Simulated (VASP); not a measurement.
Here is a VASP 6.6.1 calculation.

The input INCAR:

```
  PREC = Accurate
  ENCUT = 600
  EDIFF = 1E-6
  ISMEAR = 0
  SIGMA = 0.2
  LREAL = F
  LASPH = T
  NELM = 100
  ALGO = Normal
  ISIF = 3
  LWAVE = F
  LCHARG = F
  GGA = PE
  IBRION = 2
  NSW = 80
  EDIFFG = -0.025
```

Contents of KPOINTS:

```
Automatic mesh
0
Gamma
  6 6 4
```

POSCAR

```
H2RuCl
1.0
   -3.1385729806     -0.0789569204      0.0706808824
    0.1027106713     -0.0456672540     -4.6433062515
   -0.1367573978     -5.5791674372     -0.0544317027
H Ru Cl
4 2 2
Direct
    0.4412349869      0.5297370003      0.8368192881
    1.0812142845      0.4447882121      0.2958002084
    0.0574098679      0.4536106876      0.6554118181
    0.4721838461      0.5028105192      0.1877963338
    0.4992514308      0.5045649357      0.5299395336
    0.0549442704      0.5491846349      0.9654166664
    0.4359599518     -0.0004154424      0.5172739591
   -0.0421986384      1.0157194526      0.0115421925
```

Potentials or basis: VASP PAW PBE potentials, release 64 (H, Ru_pv, Cl).

Command:

```bash
$ cat potpaw_PBE.64/H/POTCAR potpaw_PBE.64/Ru_pv/POTCAR potpaw_PBE.64/Cl/POTCAR > POTCAR
$ mpirun -np 1 vasp_std > vasp.out
```

(1) What does it give for the relaxed cell?

(2) What does it give for the relaxed volume?

(3) What does it give for the band gap on the k mesh?

(4) Estimate the space group after relaxing (to 0.1 Å).

Results:

(1) a = 3.181 Å, b = 4.650 Å, c = 5.642 Å, α = 89.95°, β = 91.00°, γ = 90.15°.

(2) 10.43 Å³/atom.

(3) zero (bands 23 and 24 overlap by 1.23 eV).

(4) P1 (No. 1).

Time and hardware: the PBE cell relaxation behind this (8 atoms in its input) needed 48 min of wall time on one MPI rank of Intel Xeon 6975P-C (Granite Rapids). The host was shared, so the time is rough.
